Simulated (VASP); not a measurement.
# TaSi6 (R-3m) in VASP: a series of runs

TaSi6 is run at these levels: PBE; tasks: relaxation of cell and atoms, single point.

Program: VASP 6.6.1. These are calculated values, not measurements. Logs are shortened: lines on timing, memory, paths and dates and some standing lists are left out, and cuts for length are marked.

## (1) The cell of the first run

The structure is trigonal, space group R-3m (No. 166). The conventional cell has a = 4.771 Å, b = 4.771 Å, c = 20.449 Å, α = 90.00°, β = 90.00°, γ = 120.00°. Within 3.8 Å of Ta (site symmetry -3m) lie 14 Si at 2.92 to 3.37 Å. Within 3.8 Å of Si (site symmetry 3m) lie 11 Si at 2.92 to 3.37 Å and 3 Ta at 2.92 Å. Within 3.8 Å of Si (site symmetry 3m) lie 11 Si at 2.92 to 3.37 Å and 3 Ta at 3.37 Å. Si (site symmetry 3m) has 1 Ta at 2.92 Å and 13 Si at 2.92 to 3.37 Å within 3.8 Å.

## (2) Relaxation of cell and atoms, PBE

Input file INCAR:

```
  ALGO = Normal
  EDIFF = 1E-6
  EDIFFG = -0.04
  ENCUT = 600
  GGA = PE
  IBRION = 2
  ISIF = 3
  ISMEAR = 0
  LASPH = True
  LCHARG = False
  LREAL = False
  LWAVE = False
  NELM = 100
  NSW = 90
  PREC = Accurate
  SIGMA = 0.1
```

Input file KPOINTS:

```
k-points
0
Gamma
  6 6 6
```

Input file POSCAR:

```
TaSi6
1.0
    2.3852650100      1.3771334000      6.8164625500
   -2.3852650100      1.3771334000      6.8164625500
    0.0000000000     -2.7542668000      6.8164625500
Ta Si
1 6
Direct
    0.0000000000      0.0000000000      0.0000000000
    0.2857142900      0.2857142900      0.2857142900
    0.5714285700      0.5714285700      0.5714285700
    0.8571428600      0.8571428600      0.8571428600
    0.1428571400      0.1428571400      0.1428571400
    0.4285714300      0.4285714300      0.4285714300
    0.7142857100      0.7142857100      0.7142857100
```

Potentials or basis: VASP PAW PBE potentials, release 64 (Ta_pv, Si).

Started as:

```bash
cat potpaw_PBE.64/Ta_pv/POTCAR potpaw_PBE.64/Si/POTCAR > POTCAR
mpirun -np 1 vasp_std > vasp.out
```

OUTCAR:

```text
EDIFF = 1E-6
   EDIFFG = -0.04
   ENCUT = 600
   GGA = PE
   IBRION = 2
   ISIF = 3
   ISMEAR = 0
   LASPH = True
   LREAL = False
   NELM = 100
   NSW = 90
   PREC = Accurate

 ion  position               nearest neighbor table
   1  0.000  0.000  0.000-   4 2.92   5 2.92   7 2.92   7 2.92   2 2.92   2 2.92   7 2.92   2 2.92
                             3 3.37   6 3.37   3 3.37   6 3.37   3 3.37   6 3.37
   2  0.286  0.286  0.286-   6 2.92   1 2.92   1 2.92   1 2.92   3 2.92   3 2.92   3 2.92   5 2.92

   3  0.571  0.571  0.571-   7 2.92   6 2.92   4 2.92   4 2.92   4 2.92   2 2.92   2 2.92   2 2.92
                             1 3.37   1 3.37   1 3.37
   4  0.857  0.857  0.857-   1 2.92   3 2.92   3 2.92   3 2.92   5 2.92   5 2.92   5 2.92   7 2.92

   5  0.143  0.143  0.143-   1 2.92   6 2.92   6 2.92   6 2.92   4 2.92   4 2.92   4 2.92   2 2.92

   6  0.429  0.429  0.429-   2 2.92   3 2.92   5 2.92   5 2.92   5 2.92   7 2.92   7 2.92   7 2.92
                             1 3.37   1 3.37   1 3.37
   7  0.714  0.714  0.714-   3 2.92   1 2.92   1 2.92   1 2.92   6 2.92   6 2.92   6 2.92   4 2.92

  LATTYP: Found a trigonal (rhomboedric) cell.
 ALAT       =     7.3518805257
 COS(alpha) =     0.7894736839

  Lattice vectors:

 A1 = (   2.3852650100,   1.3771334000,   6.8164625500)
 A2 = (  -2.3852650100,   1.3771334000,   6.8164625500)
 A3 = (   0.0000000000,  -2.7542668000,   6.8164625500)

Analysis of symmetry for initial positions (statically):
=====================================================================
 Subroutine PRICEL returns:
 Original cell was already a primitive cell.

 Routine SETGRP: Setting up the symmetry group for a
 trigonal (rhombohedral) supercell.

 Subroutine GETGRP returns: Found 12 space group operations
 (whereof 12 operations were pure point group operations)
 out of a pool of 12 trial point group operations.

The static configuration has the point symmetry D_3d.

Analysis of symmetry for dynamics (positions and initial velocities):
=====================================================================
 Subroutine PRICEL returns:
 Original cell was already a primitive cell.

 Routine SETGRP: Setting up the symmetry group for a
 trigonal (rhombohedral) supercell.

 Subroutine GETGRP returns: Found 12 space group operations
 (whereof 12 operations were pure point group operations)
 out of a pool of 12 trial point group operations.

The dynamic configuration has the point symmetry D_3d.

 Subroutine INISYM returns: Found 12 space group operations
 (whereof 12 operations are pure point group operations),
 and found     1 'primitive' translations

[... 128 lines left out ...]
   LORBIT       =      0    0 simple, 1 ext, 2 COOP (PROOUT), +10 PAW based schemes
   GGA     = PE    functional components
   LHFCALC =     F    Hartree Fock is set to
   AEXX    =    0.0000 exact exchange contribution
   IVDW    =     0    specifies the selected vdW correction
   LEPSILON=     F    determine dielectric tensor
   LRPA    =     F    only Hartree local field effects (RPA)
 conjugate gradient relaxation of ions
 non-spin polarized calculation
 Gauss-broadening in eV      SIGMA  =   0.10
  energy-cutoff  :      600.00
  volume of cell :      134.35
 maximum number of plane-waves:      4524
   NGX = 29   NGY = 29   NGZ = 29

--------------------------------------- Ionic step        1  -------------------------------------------

 number of electron      34.9999999 magnetization

 Free energy of the ion-electron system (eV)
  ---------------------------------------------------
  ext. energy  EPLUGINS =         0.00000000
  ---------------------------------------------------
  free energy    TOTEN  =       -39.68383356 eV

  energy without entropy =      -39.65516773  energy(sigma->0) =      -39.66950064

------------------------ aborting loop because EDIFF is reached ----------------------------------------

  FORCE on cell =-STRESS in cart. coord.  units (eV):
  Direction    XX          YY          ZZ          XY          YZ          ZX
  --------------------------------------------------------------------------------------
  -------------------------------------------------------------------------------------
  Total      -12.9488684    -12.9488685    -14.7880585      0.0000000     -0.0000000     -0.0000000
  in kB     -154.4256530   -154.4256539   -176.3594721      0.0000000     -0.0000000     -0.0000000
  external PRESSURE =    -161.7369263 kB  Pullay stress =       0.0000000 kB
[... 104 lines left out ...]
  FREE ENERGIE OF THE ION-ELECTRON SYSTEM (eV)
  ---------------------------------------------------
  free  energy   TOTEN  =       -41.5900907711 eV

  energy  without entropy=      -41.5658607118  energy(sigma->0) =      -41.57797574

[... ionic steps 4 to 13 ...]

--------------------------------------- Ionic step       14  -------------------------------------------

 number of electron      35.0000000 magnetization

------------------------ aborting loop because EDIFF is reached ----------------------------------------
[... 77 lines left out ...]
--------------------------------------- Ionic step       16  -------------------------------------------

 number of electron      35.0000000 magnetization

 Free energy of the ion-electron system (eV)
  ---------------------------------------------------
  ext. energy  EPLUGINS =         0.00000000
  ---------------------------------------------------
  free energy    TOTEN  =       -41.85459734 eV

  energy without entropy =      -41.82888671  energy(sigma->0) =      -41.84174202

 E-fermi :   9.1089     XC(G=0): -11.3424

 val. band max:        9.1063950970   @ k =  -0.1667   0.1667   0.1667
 cond. band min:       9.1089063102   @ k =  -0.3333   0.5000   0.3333
 fundamental gap:      0.0025112132
 Fermi energy:         9.1089052663

 k-point     1 :       0.0000    0.0000    0.0000
  band No.  band energies     occupation
      1     -25.3561      2.00000
      2     -25.2475      2.00000
      3     -25.2475      2.00000
      4      -4.4509      2.00000
      5      -1.0515      2.00000
      6      -0.7993      2.00000
[... 565 lines left out ...]
     20      11.4891      0.00000
     21      11.7123      0.00000

 [... further k-points ...]

------------------------ aborting loop because EDIFF is reached ----------------------------------------

  FORCE on cell =-STRESS in cart. coord.  units (eV):
  Direction    XX          YY          ZZ          XY          YZ          ZX
  --------------------------------------------------------------------------------------
  -------------------------------------------------------------------------------------
  Total       -0.2539092     -0.2539092      0.0846103      0.0000000      0.0000000     -0.0000000
  in kB       -3.8262260     -3.8262260      1.2750159      0.0000000      0.0000000     -0.0000000
  external PRESSURE =      -2.1258120 kB  Pullay stress =       0.0000000 kB
[... 22 lines left out ...]
  FREE ENERGIE OF THE ION-ELECTRON SYSTEM (eV)
  ---------------------------------------------------
  free  energy   TOTEN  =       -41.8545973358 eV

  energy  without entropy=      -41.8288867060  energy(sigma->0) =      -41.84174202

 reached required accuracy - stopping structural energy minimisation
```

OSZICAR:

```text
N       E                     dE             d eps       ncg     rms          rms(c)
DAV:   1     0.147934039349E+03    0.14793E+03   -0.16507E+04  1376   0.159E+03
DAV:   2    -0.301884440826E+02   -0.17812E+03   -0.17426E+03  1587   0.276E+02
DAV:   3    -0.408535752254E+02   -0.10665E+02   -0.10313E+02  1888   0.496E+01
[... 149 lines left out ...]
DAV:   4    -0.418546047748E+02    0.48522E-04   -0.17795E-04  1713   0.893E-02    0.161E-02
DAV:   5    -0.418545998747E+02    0.49001E-05   -0.17030E-05  1582   0.271E-02    0.115E-02
DAV:   6    -0.418545983961E+02    0.14786E-05   -0.14262E-06   970   0.705E-03    0.409E-03
DAV:   7    -0.418545973554E+02    0.10407E-05   -0.58470E-07   827   0.580E-03    0.845E-04
DAV:   8    -0.418545973358E+02    0.19623E-07   -0.86745E-08   752   0.214E-03
  16 F= -.41854597E+02 E0= -.41841742E+02  d E =-.270421E-02
```

It took 33 min on 1 thread of Intel Xeon Platinum 8488C (Sapphire Rapids), shared host; peak memory 0.61 GiB.

What came out:

| Item | Value |
| --- | --- |
| Free energy | -41.8546 eV |
| Relaxed volume | 15.19 Å³/atom |
| Relaxed cell | a = 6.883 Å, b = 6.883 Å, c = 6.883 Å, α = 37.10°, β = 37.10°, γ = 37.10° |
| Space group after relaxing (to 0.1 Å) | R-3m (No. 166) |
| Energy gained by relaxing | 310.1 meV/atom |
| Ionic steps | 16 |
| Pressure after relaxing | -0.2 GPa |
| Largest force after relaxing | 0.031 eV/Å |

Forces on the atoms (eV/Å):
```
Ta   0.000  0.000  0.000
Si   0.000  0.000 -0.031
Si   0.000  0.000  0.009
Si   0.000  0.000 -0.026
Si   0.000  0.000  0.026
Si   0.000  0.000 -0.009
Si   0.000  0.000  0.031
```

Stress tensor (GPa, compression positive):
```
-0.38  0.00  0.00
 0.00 -0.38  0.00
 0.00  0.00  0.13
```

Step by step:
```csv
step,energy change (eV),largest force (eV/Å),pressure (GPa),volume (Å³)
1,0.0000,0.6732,-16.17,134.35
2,-1.8201,0.6631,6.04,100.08
3,-1.9063,0.7193,0.22,104.84
4,-1.9550,0.6480,0.33,104.73
5,-2.0695,0.3657,1.15,104.40
6,-2.0202,0.9274,4.71,103.72
7,-2.1047,0.3236,2.09,104.17
8,-2.1404,0.2219,0.45,105.72
9,-2.1511,0.1311,-1.07,107.29
10,-2.1579,0.1261,-0.50,106.82
11,-2.1596,0.1271,-0.04,106.45
12,-2.1627,0.1243,0.08,106.29
13,-2.1678,0.1182,0.49,105.83
14,-2.1681,0.1172,0.64,105.67
15,-2.1701,0.0748,0.23,105.98
16,-2.1708,0.0306,-0.21,106.32
```

Final structure:
```yaml
crystal:
  lattice:
    - [2.18961, 1.26417, 6.40167]
    - [-2.18961, 1.26417, 6.40167]
    - [0.00000, -2.52835, 6.40167]
  atoms:
    - { symbol: Ta, position: [0.00000, 0.00000, 0.00000] }
    - { symbol: Si, position: [0.28206, 0.28206, 0.28206] }
    - { symbol: Si, position: [0.58900, 0.58900, 0.58900] }
    - { symbol: Si, position: [0.85671, 0.85671, 0.85671] }
    - { symbol: Si, position: [0.14329, 0.14329, 0.14329] }
    - { symbol: Si, position: [0.41100, 0.41100, 0.41100] }
    - { symbol: Si, position: [0.71794, 0.71794, 0.71794] }
```

Caveat: the volume moved by over 15 % at a fixed basis, so the end points are rough; the highest band is partly filled, so the run has too few bands; spin-orbit coupling is left out, which moves the levels of the heavy elements.

## (3) Single point, PBE

This run uses another cell than the first one, of 15.13 Å³/atom.

Input file INCAR:

```
PREC = Accurate
ENCUT = 520
EDIFF = 1E-6
ISMEAR = 0
SIGMA = 0.1
LREAL = F
LASPH = T
NELM = 100
ALGO = Normal
ISIF = 2
LWAVE = F
LCHARG = T
GGA = PE
LELF = T
LVHAR = T
NBANDS = 26
```

Input file KPOINTS:

```
regular mesh
0
Gamma
  12 12 12
```

Input file POSCAR:

```
TaSi6
1.0
    2.1957571121      1.2677209598      6.3392414275
   -2.1957571121      1.2677209598      6.3392414275
    0.0000000000     -2.5354419195      6.3392414275
Ta Si
1 6
Direct
    0.0000000000      0.0000000000      0.0000000000
    0.2811484118      0.2811484118      0.2811484118
    0.5887626093      0.5887626093      0.5887626093
    0.8565374600      0.8565374600      0.8565374600
    0.1434625400      0.1434625400      0.1434625400
    0.4112373907      0.4112373907      0.4112373907
    0.7188515882      0.7188515882      0.7188515882
```

Potentials or basis: VASP PAW PBE potentials, release 64 (Ta_pv, Si).

Started as:

```bash
cat potpaw_PBE.64/Ta_pv/POTCAR potpaw_PBE.64/Si/POTCAR > POTCAR
mpirun -np 1 vasp_std > vasp.out
```

Wall time 18 min (1 thread of Intel Xeon Platinum 8488C (Sapphire Rapids), shared host); peak memory 0.7 GiB.

Results (log left out):

```yaml
Free_energy: -41.8611 eV
Pressure: 0.0 GPa
Largest_force: 0.007 eV/Å
Band_gap_on_the_k_mesh: zero (an odd number of electrons rules out a gap without spin polarisation)
```

Forces on the atoms (eV/Å):
```
Ta   0.000  0.000  0.000
Si   0.000  0.000 -0.006
Si   0.000  0.000 -0.003
Si   0.000  0.000 -0.007
Si   0.000  0.000  0.007
Si   0.000  0.000  0.003
Si   0.000  0.000  0.006
```

Levels at points of the mesh, in eV from the Fermi level:
| k point | band 14 | band 15 | band 16 | band 17 | band 18 | band 19 | band 20 | band 21 |
| --- | --- | --- | --- | --- | --- | --- | --- | --- |
| (0.00, 0.00, 0.00) | -2.52 | -2.52 | -2.24 | -0.90 | -0.90 | -0.06 | -0.06 | -0.05 |
| (0.50, 0.00, 0.00) | -1.26 | -0.78 | -0.43 | -0.26 | 1.12 | 1.60 | 1.88 | 2.31 |
| (0.50, 0.50, 0.00) | -3.01 | -1.66 | -1.59 | -0.77 | -0.58 | 1.87 | 2.71 | 3.21 |
| (0.50, 0.50, 0.50) | -2.58 | -2.58 | -1.37 | -1.37 | -0.72 | -0.46 | 0.37 | 0.60 |

Caveat: spin-orbit coupling is left out, which moves the levels of the heavy elements; an odd number of electrons without spin polarisation forces a metal; a magnetic or distorted state may lie lower.
